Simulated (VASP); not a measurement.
Crystal: Al3Ag.

```xyz
4
Lattice="4.0815 0.0000 0.0000 0.0000 4.0815 0.0000 0.0000 0.0000 4.0815" Properties=species:S:1:pos:R:3 pbc="T T T"
Al    0.0000    2.0408    2.0408
Al    2.1408    0.0000    2.0408
Al    2.0408    2.0408    0.0000
Ag    0.0000    0.0000    0.0000
```

```yaml
Program: VASP 6.6.1
Task: relaxation of the atoms
Functional: LDA
Potentials_or_basis: VASP PAW LDA potentials, release 64 (Al, Ag)
Cutoff: 450 eV
k_mesh: 5 × 5 × 5
Occupations: methfessel-paxton, width 0.1 eV
Spin: no spin polarisation
```

At the start: pressure -5.8 GPa; volume 17.00 Å³/atom.

**Question.** Where does the relaxation end?

**Answer.** Over 9 steps the energy falls by 3.9 meV/atom at a fixed cell; space group Pmm2 (No. 25, to 0.1 Å) before, Pm-3m (No. 221, to 0.1 Å).

The path:
| step | energy change (eV) | largest force on free atoms (eV/Å) | pressure (GPa) |
| --- | --- | --- | --- |
| 1 | 0.0000 | 0.3161 | -5.80 |
| 2 | -0.0067 | 0.2374 | -5.86 |
| 3 | -0.0139 | 0.0437 | -5.94 |
| 4 | -0.0139 | 0.0488 | -5.94 |
| 5 | -0.0142 | 0.0448 | -5.95 |
| 6 | -0.0148 | 0.0332 | -5.96 |
| 7 | -0.0156 | 0.0131 | -5.96 |
| 8 | -0.0157 | 0.0127 | -5.96 |
| 9 | -0.0157 | 0.0076 | -5.96 |

Final structure:
```
CELL_PARAMETERS angstrom
4.08151 0.00000 0.00000
0.00000 4.08151 0.00000
0.00000 0.00000 4.08151
ATOMIC_POSITIONS crystal
Al 0.99943 0.50000 0.50000
Al 0.50070 0.00000 0.50000
Al 0.50000 0.50000 0.00000
Ag 0.00224 0.00000 0.00000
```

Run time: the LDA relaxation behind this (4 atoms in its input) took 87 s (wall time) on one MPI rank of Intel Xeon (Emerald Rapids). Launch command: `mpirun -np 1 vasp_std > vasp.out`. The host was shared, so the time is rough.
